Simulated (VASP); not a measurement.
# Be in VASP: further runs

Be is run at these levels: PBE; tasks: single point.

Everything below comes from runs of VASP 6.6.1. Logs are shortened: lines on timing, memory, paths and dates and some standing lists are left out, and cuts for length are marked.

## 1. The cell of the first run

The cell holds a slab with vacuum, 5 atoms: a = 2.261 Å, b = 2.261 Å, c = 23.138 Å, α = 90.00°, β = 90.00°, γ = 120.00°.

## 2. Single point, PBE

INCAR

```
SYSTEM = Be
  ALGO = Normal
  DIPOL = 0.5 0.5 0.500
  EDIFF = 1E-6
  ENCUT = 520
  GGA = PE
  IDIPOL = 3
  ISIF = 2
  ISMEAR = -1
  LASPH = .True.
  LCHARG = .False.
  LDIPOL = .True.
  LREAL = .False.
  LWAVE = .False.
  NBANDS = 13
  NELM = 100
  PREC = Accurate
  SIGMA = 0.05
```

KPOINTS

```
k-points
0
Gamma
  21 21 1
  0 0 0
```

POSCAR

```
Be
1.0
    2.2613065234      0.0000000000      0.0000000000
   -1.1306532617      1.9583488950      0.0000000000
    0.0000000000      0.0000000000     23.1380000000
Be
5
Direct
    0.0000000000      0.0000000000      0.3457505600
    0.3333333340      0.6666666660      0.4228752801
    0.0000000000      0.0000000000      0.4999999998
    0.3333333340      0.6666666660      0.5771247199
    0.0000000000      0.0000000000      0.6542494400
```

Potentials or basis: VASP PAW PBE potentials, release 64 (Be).

On the command line:

```bash
$ cat potpaw_PBE.64/Be/POTCAR > POTCAR
$ mpirun -np 1 vasp_std > vasp.out
```

OUTCAR:

```text
SYSTEM = Be
   EDIFF = 1E-6
   ENCUT = 520
   GGA = PE
   ISIF = 2
   ISMEAR = -1
   LASPH = .True.
   LREAL = .False.
   NELM = 100
   PREC = Accurate

 ion  position               nearest neighbor table
   1  0.000  0.000  0.346-   2 2.21   2 2.21   2 2.21
   2  0.333  0.667  0.423-   3 2.21   3 2.21   3 2.21   1 2.21   1 2.21   1 2.21
   3  0.000  0.000  0.500-   2 2.21   2 2.21   2 2.21   4 2.21   4 2.21   4 2.21
   4  0.333  0.667  0.577-   3 2.21   5 2.21   3 2.21   5 2.21   3 2.21   5 2.21
   5  0.000  0.000  0.654-   4 2.21   4 2.21   4 2.21

  LATTYP: Found a hexagonal cell.
 ALAT       =     2.2613065234
 C/A-ratio  =    10.2321378197

  Lattice vectors:

 A1 = (   2.2613065234,   0.0000000000,   0.0000000000)
 A2 = (  -1.1306532617,   1.9583488950,   0.0000000000)
 A3 = (   0.0000000000,   0.0000000000,  23.1380000000)

Analysis of symmetry for initial positions (statically):
=====================================================================
 Subroutine PRICEL returns:
 Original cell was already a primitive cell.

 Routine SETGRP: Setting up the symmetry group for a
 hexagonal supercell.

 Subroutine GETGRP returns: Found 12 space group operations
 (whereof 12 operations were pure point group operations)
 out of a pool of 24 trial point group operations.

The static configuration has the point symmetry D_3h.

Analysis of symmetry for dynamics (positions and initial velocities):
=====================================================================
 Subroutine PRICEL returns:
 Original cell was already a primitive cell.

 Routine SETGRP: Setting up the symmetry group for a
 hexagonal supercell.

 Subroutine GETGRP returns: Found 12 space group operations
 (whereof 12 operations were pure point group operations)
 out of a pool of 24 trial point group operations.

The dynamic configuration has the point symmetry D_3h.

 Subroutine INISYM returns: Found 12 space group operations
 (whereof 12 operations are pure point group operations),
 and found     1 'primitive' translations

----------------------------------------------------------------------------------------

                                     Primitive cell

  volume of cell :     102.4649

  direct lattice vectors                    reciprocal lattice vectors
     2.261306523  0.000000000  0.000000000     0.442222224  0.255317120  0.000000000
    -1.130653262  1.958348895  0.000000000     0.000000000  0.510634240  0.000000000
     0.000000000  0.000000000 23.138000000     0.000000000  0.000000000  0.043218947

  length of vectors
     2.261306523  2.261306523 23.138000000     0.510634240  0.510634240  0.043218947

  position of ions in fractional coordinates (direct lattice)
     0.000000000  0.000000000  0.345750560
     0.333333334  0.666666666  0.422875280
     0.000000000  0.000000000  0.500000000
     0.333333334  0.666666666  0.577124720
     0.000000000  0.000000000  0.654249440

  ion indices of the primitive-cell ions
   primitive index   ion index
                 1           1
                 2           2
                 3           3
                 4           4
                 5           5

----------------------------------------------------------------------------------------

 KPOINTS: k-points

Automatic generation of k-mesh.
 Grid dimensions read from file:
 generate k-points for:   21   21    1

 Generating k-lattice:

  Cartesian coordinates                     Fractional coordinates (reciprocal lattice)
     0.021058201  0.012157958  0.000000000     0.047619048 -0.000000000  0.000000000
     0.000000000  0.024315916  0.000000000     0.000000000  0.047619048  0.000000000
     0.000000000  0.000000000  0.043218947     0.000000000  0.000000000  1.000000000

  Length of vectors
     0.024315916  0.024315916  0.043218947

  Shift w.r.t. Gamma in fractional coordinates (k-lattice)
     0.000000000  0.000000000  0.000000000

 Subroutine IBZKPT returns following result:
 ===========================================

 Found     48 irreducible k-points:

 Following reciprocal coordinates:
            Coordinates               Weight
  0.000000  0.000000  0.000000      1.000000
  0.047619 -0.000000  0.000000      6.000000
  0.095238 -0.000000  0.000000      6.000000
  0.142857 -0.000000  0.000000      6.000000
  0.190476 -0.000000  0.000000      6.000000
  0.238095 -0.000000  0.000000      6.000000
[... 16 lines left out ...]
  0.142857  0.095238  0.000000     12.000000
  0.190476  0.095238  0.000000     12.000000
 [... further k-points ...]
   k-points           NKPTS =     48   k-points in BZ     NKDIM =     48   number of bands    NBANDS=     13
   number of dos      NEDOS =    301   number of ions     NIONS =      5
   total plane-waves  NPLWV =  58320
   dimension x,y,z NGX =    18 NGY =   18 NGZ =  180
   dimension x,y,z NGXF=    36 NGYF=   36 NGZF=  360
   ions per type =               5
   NGX,Y,Z   is equivalent  to a cutoff of  13.23, 13.23, 12.93 a.u.
   NGXF,Y,Z  is equivalent  to a cutoff of  26.47, 26.47, 25.87 a.u.
 SYSTEM =  Be
   PREC   = accura    normal or accurate (medium, high low for compatibility)
   ISTART =      0    job   : 0-new  1-cont  2-samecut
   ICHARG =      2    charge: 1-file 2-atom 10-const
   ISPIN  =      1    spin polarized calculation?
   LNONCOLLINEAR =      F non collinear calculations
   LSORBIT =      F    spin-orbit coupling
   LASPH  =      T    aspherical Exc in radial PAW
   ENCUT  =  520.0 eV  38.22 Ry    6.18 a.u.   4.20  4.20 43.02*2*pi/ulx,y,z
   NELM   =    100;   NELMIN=  2; NELMDL= -5     # of ELM steps
   EDIFF  = 0.1E-05   stopping-criterion for ELM
   LREAL  =      F    real-space projection
   EDIFFG = 0.1E-04   stopping-criterion for IOM
   NSW    =      0    number of steps for IOM
   IBRION =     -1    ionic relax: 0-MD 1-quasi-New 2-CG
   NFREE  =      0    steps in history (QN), initial steepest desc. (CG)
   ISIF   =      2    stress and relaxation
   ISYM   =      2    0-nonsym 1-usesym 2-fastsym
   POTIM  = 0.5000    time-step for ionic-motion
   TEBEG  =    0.0;   TEEND  =   0.0 temperature during run
   PSTRESS=    0.0 pullay stress
   NELECT =      10.0000    total number of electrons
   NUPDOWN=      -1.0000    fix difference up-down
   EMIN   =  10.00;   EMAX   =-10.00  energy-range for DOS
   EFERMI =   0.00;   METHOD = LEGACY
   ISMEAR =    -1;   SIGMA  =   0.05  broadening in eV -4-tet -1-fermi 0-gaus
   EFERMI_NEDOS =   21; number of points for ismear=-14 and -15
   IALGO  =     38    algorithm
   IMIX   =      4    mixing-type and parameters
     AMIX     =   0.40;   BMIX     =  1.00
     AMIX_MAG =   1.60;   BMIX_MAG =  1.00
  volume/ion in A,a.u.               =      20.49       138.29
  Fermi-wavevector in a.u.,A,eV,Ry     =   0.753731  1.424345  7.729612  0.568110
  Thomas-Fermi vector in A             =   1.851237
   LORBIT       =      0    0 simple, 1 ext, 2 COOP (PROOUT), +10 PAW based schemes
   GGA     = PE    functional components
   LHFCALC =     F    Hartree Fock is set to
   AEXX    =    0.0000 exact exchange contribution
   IVDW    =     0    specifies the selected vdW correction
   LEPSILON=     F    determine dielectric tensor
   LRPA    =     F    only Hartree local field effects (RPA)
 non-spin polarized calculation
  energy-cutoff  :      520.00
  volume of cell :      102.46
 maximum number of plane-waves:      2802
 NGX is ok and might be reduce to    18

 number of electron      10.0000000 magnetization

 dipolmoment           0.000000      0.000000      0.000000 electrons x Angstroem

 Free energy of the ion-electron system (eV)
  ---------------------------------------------------
  ext. energy  EPLUGINS =         0.00000000
  ---------------------------------------------------
  free energy    TOTEN  =       -17.84222042 eV

  energy without entropy =      -17.82759972  energy(sigma->0) =      -17.83491007

 E-fermi :  -0.7869     XC(G=0):  -4.9508

 val. band max:       -0.8031885342   @ k =   0.1429   0.1429   0.0000
 cond. band min:      -0.7241237228   @ k =   0.1905   0.0952   0.0000
 fundamental gap:      0.0790648114
 Fermi energy:        -0.7868775540

 k-point     1 :       0.0000    0.0000    0.0000
  band No.  band energies     occupation
      1     -11.1934      2.00000
      2     -10.1687      2.00000
      3      -8.6820      2.00000
      4      -6.7250      2.00000
      5      -3.7110      2.00000
      6      -2.9970      2.00000
      7       2.6066      0.00000
      8       3.9162      0.00000
      9       4.3781      0.00000
     10       5.4176      0.00000
     11       5.8483      0.00000
     12       7.8609      0.00000
     13       7.9109      0.00000

 k-point     2 :       0.0476   -0.0000    0.0000
  band No.  band energies     occupation
      1     -11.1279      2.00000
      2     -10.1027      2.00000
      3      -8.6149      2.00000
      4      -6.6547      2.00000
      5      -3.6414      2.00000
      6      -2.9152      2.00000
      7       2.6506      0.00000
      8       3.9946      0.00000
      9       4.4603      0.00000
     10       5.5002      0.00000
     11       5.9216      0.00000
     12       7.9262      0.00000
     13       7.9893      0.00000
[... 321 lines left out ...]
 k-point    23 :       0.1429    0.0952    0.0000
  band No.  band energies     occupation
      1      -9.9483      2.00000
      2      -8.9175      2.00000
      3      -7.4162      2.00000
      4      -5.4128      2.00000
      5      -2.4387      2.00000
      6      -1.4494      2.00000
      7       3.3432      0.00000
      8       5.3244      0.00000
      9       5.9457      0.00000
     10       6.9814      0.00000
     11       7.1549      0.00000
     12       9.0258      0.00000
     13       9.2942      0.00000

 k-point    24 :       0.1905    0.0952    0.0000
  band No.  band energies     occupation
      1      -9.3585      2.00000
      2      -8.3278      2.00000
      3      -6.8255      2.00000
      4      -4.8122      2.00000
      5      -1.8878      2.00000
      6      -0.7241      0.44365
      7       3.5734      0.00000
      8       5.8432      0.00000
      9       6.6618      0.00000
     10       7.5952      0.00000
     11       7.6725      0.00000
     12       8.4263      0.00000
     13       9.0161      0.00000

 [... further k-points ...]

------------------------ aborting loop because EDIFF is reached ----------------------------------------

 vacuum level on the upper side and lower side of the slab       (xc-potential included)        -0.150        -0.150

  FORCE on cell =-STRESS in cart. coord.  units (eV):
  Direction    XX          YY          ZZ          XY          YZ          ZX
  --------------------------------------------------------------------------------------
  -------------------------------------------------------------------------------------
  Total       -1.4128277     -1.4128277      0.9789477      0.0000000      0.0000000      0.0000000
  in kB      -22.0914620    -22.0914620     15.3071650      0.0000000      0.0000000      0.0000000
  external PRESSURE =      -9.6252530 kB  Pullay stress =       0.0000000 kB

 VOLUME and BASIS-vectors are now :
 -----------------------------------------------------------------------------
  energy-cutoff  :      520.00
  volume of cell :      102.46
      direct lattice vectors                 reciprocal lattice vectors
     2.261306523  0.000000000  0.000000000     0.442222224  0.255317120  0.000000000
    -1.130653262  1.958348895  0.000000000     0.000000000  0.510634240  0.000000000
     0.000000000  0.000000000 23.138000000     0.000000000  0.000000000  0.043218947

 POSITION                                       TOTAL-FORCE (eV/Angst)
 -----------------------------------------------------------------------------------
      0.00000      0.00000      7.99998        -0.000000      0.000000     -0.184694
      0.00000      1.30557      9.78449         0.000000      0.000000      0.094768
      0.00000      0.00000     11.56900         0.000000     -0.000000      0.000000
      0.00000      1.30557     13.35351         0.000000      0.000000     -0.094768
      0.00000      0.00000     15.13802        -0.000000      0.000000      0.184694
 -----------------------------------------------------------------------------------
    total drift:                                0.000000     -0.000000      0.000000

  FREE ENERGIE OF THE ION-ELECTRON SYSTEM (eV)
  ---------------------------------------------------
  free  energy   TOTEN  =       -17.8422204225 eV

  energy  without entropy=      -17.8275997232  energy(sigma->0) =      -17.83491007

 vacuum level on the upper side and lower side of the slab         4.485         4.485
```

Wall time 2.6 min (1 thread of Intel Xeon 8259CL, shared host); peak memory 0.24 GiB.

Results:

| Item | Value |
| --- | --- |
| Free energy | -17.8422 eV |
| Largest force | 0.185 eV/Å |
| Band gap on the k mesh | zero (bands 5 and 6 overlap by 3.07 eV) |

Forces in eV/Å, atoms in the order of the input:
```
Be   0.000  0.000 -0.185
Be   0.000  0.000  0.095
Be   0.000  0.000  0.000
Be   0.000  0.000 -0.095
Be   0.000  0.000  0.185
```

## 3. Single point, PBE

INCAR

```
SYSTEM = Be
ALGO = Normal ; DIPOL = 0.5 0.5 0.500
EDIFF = 1E-6 ; ENCUT = 520
GGA = PE ; IDIPOL = 3
ISIF = 2 ; ISMEAR = -1
LASPH = .TRUE. ; LCHARG = .FALSE.
LDIPOL = .TRUE. ; LREAL = .FALSE.
LWAVE = .FALSE. ; NBANDS = 13
NELM = 80 ; PREC = Accurate
SIGMA = 0.05
```

KPOINTS

```
k-points
0
G
  21 21 1
  0 0 0
```

POSCAR

```
Be
1.0
    2.2613065234      0.0000000000      0.0000000000
   -1.1306532617      1.9583488950      0.0000000000
    0.0000000000      0.0000000000     23.1380000000
Be
5
Direct
    0.0000000000      0.0000000000      0.3420461775
    0.3333333333      0.6666666667      0.4218759128
    0.0000000000      0.0000000000      0.5000000565
    0.3333333333      0.6666666667      0.5781239784
    0.0000000000      0.0000000000      0.6579538746
```

Potentials or basis: VASP PAW PBE potentials, release 64 (Be).

On the command line:

```bash
$ cat potpaw_PBE.64/Be/POTCAR > POTCAR
$ mpirun -np 1 vasp_std > vasp.out
```

Run time: 2.1 min. Hardware: 1 thread of Intel Xeon 8259CL, shared host; peak memory 0.24 GiB.

The run converged. Its results:

```yaml
Free_energy: -17.8560 eV
Largest_force: 0.005 eV/Å
Band_gap_on_the_k_mesh: zero (bands 5 and 6 overlap by 3.13 eV)
```

Forces on the atoms (eV/Å):
```
Be   0.000  0.000 -0.003
Be   0.000  0.000 -0.005
Be   0.000  0.000  0.000
Be   0.000  0.000  0.005
Be   0.000  0.000  0.003
```

Levels at points of the mesh, in eV from the Fermi level:
```tsv
k point	band 1	band 2	band 3	band 4	band 5	band 6	band 7	band 8	band 9	band 10
(0.00, 0.00, 0.00)	-10.32	-9.28	-7.85	-5.98	-3.00	-2.29	3.08	4.63	5.13	6.21
```

[end of part 1 of 2]

The gap in the log of VASP goes by the Fermi energy; the results here count the filled bands.